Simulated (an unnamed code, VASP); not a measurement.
**One calculation of BN, two programs**

```
B N
1.0
     2.30100    0.00000    0.00000
    -1.15050    1.99272    0.00000
     0.00000    0.00000   28.00000
B N
1 1
Direct
  0.33333 0.66667 0.50255
  0.66667 0.33333 0.49745
```

Alike in both runs: task single point; functional LDA; k mesh 12 × 12 × 1; occupations gaussian, width 0.02 eV; no spin polarisation.

```csv
,VASP,unnamed code
version,VASP 6.6.1,unnamed code
potentials or method,"VASP PAW LDA potentials, release 64 (B, N), cutoff 520 eV","scalar-relativistic, plane waves, PAW"
valence electrons in the cell,8,8
```

|  | VASP | unnamed code | unnamed code less VASP |
| --- | --- | --- | --- |
| gap on the k mesh at the Fermi level (eV) | 3.95 | 3.96 | +0.017 |
| least direct gap on the mesh (eV) | 4.75 | 4.76 | +0.010 |
| rms of the force components (eV/Å) | 0.984 | 0.980 | -0.0039 |

LDA's correlation is that of Perdew and Zunger in VASP and of Perdew and Wang (1992) in the unnamed code. Atom by atom the forces differ by 0.004 eV/Å (rms over components).

Time and hardware:

|  | VASP | unnamed code |
| --- | --- | --- |
| wall time | not given | 1.5 s |
| run on | 1 core | 1 thread |
| processor | Intel Xeon Platinum 8375C (Ice Lake) | Intel Xeon 6975P-C (Granite Rapids) |
| launch command | `mpirun -np 1 vasp_std > vasp.out` | `dft run input.yaml --threads 1 --pin off --max-ram 3072MiB --backend cpu --events-out ev --progress --plain --runs-dir out` |

Each time is that of a single run on a shared host, so it is rough. A run may also have computed things that aren't shown. The unnamed code was a development build.
